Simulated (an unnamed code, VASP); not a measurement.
**Hg: VASP beside the unnamed code**

File INCAR:

```
PREC = Accurate
ENCUT = 600
EDIFF = 1E-7
ISMEAR = -1
SIGMA = 0.05
LREAL = False
LASPH = True
NELM = 100
ALGO = Normal
ISIF = 3
LWAVE = False
LCHARG = False
IBRION = 2
NSW = 60
EDIFFG = -0.005
```

File KPOINTS:

```
regular mesh
0
Gamma
  12 12 12
```

The input POSCAR:

```
Hg
1.0
    0.0000000000      3.0496819520      3.0496819520
    3.0496819520      0.0000000000      3.0496819520
    3.0496819520      3.0496819520      0.0000000000
Hg
2
Direct
   -0.1250000000     -0.1250000000     -0.1250000000
    0.1250000000      0.1250000000      0.1250000000
```

Input for the unnamed code:

```yaml
crystal:
  lattice:
    - [0.0, 3.049681952, 3.049681952]
    - [3.049681952, 0.0, 3.049681952]
    - [3.049681952, 3.049681952, 0.0]
  atoms:
    - { symbol: Hg, position: [-0.125, -0.125, -0.125] }
    - { symbol: Hg, position: [0.125, 0.125, 0.125] }
kpoints:
  mp_grid: { grid: [12, 12, 12] }
scf:
  occupations: { method: fermi_dirac, width: 0.05 }
hamiltonian:
  xc: lda
  pseudopotentials: { kind: paw }
output:
  forces: true
  stress: true
relax:
  f_tol: 0.005
  max_steps: 40
  cell: {}
```

Alike in both runs: task relaxation of cell and atoms; functional LDA; k mesh 12 × 12 × 12; occupations fermi-dirac, width 0.05 eV; no spin polarisation.

|  | VASP | unnamed code |
| --- | --- | --- |
| version | VASP 6.6.1 | unnamed code |
| potentials or method | VASP PAW LDA potentials, release 64 (Hg) | PAW with the unnamed code's default frozen-core files, scalar-relativistic |
| plane-wave cutoff (eV) | 600 | 420 |
| valence electrons in the cell | 24 | 40 |

|  | VASP | unnamed code | unnamed code less VASP |
| --- | --- | --- | --- |
| relaxed volume (Å³/atom) | 34.08 | 33.48 | -0.598 |
| relaxed length of the cell vector where the two differ most in proportion (Å) | 4.585 | 4.558 | -0.0270 |

LDA's correlation is that of Perdew and Zunger in VASP and of Perdew and Wang (1992) in the unnamed code. VASP's potentials hold 24 valence electrons a cell and the unnamed code's 40, so a difference there can come from the potentials and not from the codes.

Spin-orbit coupling is off throughout. Noted on VASP's run: the volume moved by over 15 %.

Cost of the runs:

|  | VASP | unnamed code |
| --- | --- | --- |
| wall time | not given | 20 s |
| run on | 1 core | 1 thread |
| processor | Intel Xeon 8259CL | Arm Neoverse V1 |
| launch command | `mpirun -np 1 vasp_std > vasp.out` | `dft run input.yaml --threads 1 --pin off --max-ram 3072MiB --backend cpu --events-out ev --progress --plain --runs-dir out` |

Each time is that of a single run on a shared host, so it is rough. The unnamed code's time covers its whole relaxation, of 5 steps. The unnamed code was a development build. These times show the scale of the cost.
